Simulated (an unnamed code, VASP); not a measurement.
# YRe3: VASP beside the unnamed code

```
CELL_PARAMETERS angstrom
4.11436 0.00000 0.00000
0.00000 4.11436 0.00000
0.00000 0.00000 4.11436
ATOMIC_POSITIONS crystal
Y 0.00000 0.00000 0.00000
Re 0.00000 0.50000 0.50000
Re 0.52917 0.50000 0.00000
Re 0.50000 0.00000 0.50000
```

Alike in both runs: task single point; functional PBE; k mesh 8 × 8 × 8; occupations gaussian, width 0.05 eV; no spin polarisation.

|  | VASP | unnamed code |
| --- | --- | --- |
| version | VASP 6.6.1 | unnamed code |
| potentials or method | VASP PAW PBE potentials, release 64 (Y_sv, Re) | scalar-relativistic, plane waves, PAW |
| plane-wave cutoff (eV) | 520 | 420 |
| valence electrons in the cell | 32 | 56 |

|  | VASP | unnamed code | unnamed code less VASP |
| --- | --- | --- | --- |
| gap on the k mesh at the Fermi level (eV) | none | none | - |
| pressure (GPa) | 0.1 | 0.5 | +0.41 |
| traceless stress, the component that is largest in VASP (GPa) | -1.36 | -1.38 | -0.017 |
| rms of the force components (eV/Å) | 0.373 | 0.375 | +0.0016 |

Atom by atom the forces differ by 0.006 eV/Å (rms over components). A gap of «none» marks a metal or a gap that the smearing closes. VASP's potentials hold 32 valence electrons a cell and the unnamed code's 56, so a difference there can come from the potentials and not from the codes.

Spin-orbit coupling is off throughout.

Cost of the runs:

- unnamed code: 11 s of wall time on 2 threads of an Arm Neoverse V2, started by `dft run input.yaml --threads 2 --pin off --max-ram 2662MiB --backend cpu --events-out ev --progress --plain --runs-dir out`.

Each run was timed once on a shared host, so it is rough. A run may also have computed things that aren't shown. The unnamed code was a development build.
